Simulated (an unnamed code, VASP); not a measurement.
# Bi: VASP beside the unnamed code

File INCAR:

```
SYSTEM = Bi
PREC     = Accurate       ! precision mode
ENCUT    = 520            ! plane-wave cutoff, eV
EDIFF    = 1E-7           ! SCF threshold, eV
ISMEAR   = -1             ! smearing method
SIGMA    = 0.05           ! smearing width, eV
LREAL    = .FALSE.        ! projectors in reciprocal space
LASPH    = .TRUE.         ! aspherical terms in the spheres
NELM     = 60             ! most SCF steps
ALGO     = Normal         ! electronic algorithm
ISIF     = 2              ! what is computed and relaxed
LWAVE    = .FALSE.        ! write WAVECAR
LCHARG   = .FALSE.        ! write CHGCAR
GGA      = PE             ! functional
NBANDS   = 22             ! bands
```

File KPOINTS:

```
regular mesh
0
G
  14 14 8
  0 0 0
```

POSCAR

```
Bi
1.0
    3.4534326113      0.0000000000      0.0000000000
   -1.7267163057      2.9907603717      0.0000000000
    0.0000000000      0.0000000000      5.6478772572
Bi
2
Direct
    0.3333333333      0.6666666667      0.2500000000
    0.6666666667      0.3333333333      0.7500000000
```

Input for the unnamed code:

```yaml
crystal:
  lattice:
    - [3.4534326113, 0.0, 0.0]
    - [-1.7267163057, 2.9907603717, 0.0]
    - [0.0, 0.0, 5.6478772572]
  atoms:
    - { symbol: Bi, position: [0.3333333333, 0.6666666667, 0.25] }
    - { symbol: Bi, position: [0.6666666667, 0.3333333333, 0.75] }
kpoints:
  mp_grid: { grid: [14, 14, 8] }
scf:
  occupations: { method: fermi_dirac, width: 0.05 }
hamiltonian:
  xc: pbe
  pseudopotentials: { kind: paw }
output:
  forces: true
  stress: true
  eigenvalues: true
  populations: true
```

Change from the starting cell: volume scaled by 0.92, PAW files.

Alike in both runs: task single point; functional PBE; k mesh 14 × 14 × 8; occupations fermi-dirac, width 0.05 eV; no spin polarisation.

|  | VASP | unnamed code |
| --- | --- | --- |
| version | VASP 6.6.1 | unnamed code |
| potentials or method | VASP PAW PBE potentials, release 64 (Bi_d) | PAW with the unnamed code's default frozen-core files, scalar-relativistic |
| plane-wave cutoff (eV) | 520 | 420 |
| valence electrons in the cell | 30 | 30 |

|  | VASP | unnamed code | unnamed code less VASP |
| --- | --- | --- | --- |
| pressure (GPa) | 5.1 | 5.2 | +0.06 |

The functional is the same, so the differences come from potentials, cutoffs and numerics.

Neither program's run includes spin-orbit coupling.

Time and hardware:

|  | VASP | unnamed code |
| --- | --- | --- |
| wall time | not given | 7.4 s |
| run on | 1 core | 1 thread |
| processor | Intel Xeon 8259CL | Arm Neoverse V1 |
| launch command | `mpirun -np 1 vasp_std > vasp.out` | `dft run input.yaml --threads 1 --pin off --max-ram 2048MiB --backend cpu --events-out ev --progress --plain --runs-dir out` |

Each time is that of a single run on a host shared with other jobs, which can slow it. A run may also have computed things that aren't shown. The unnamed code was a development build.
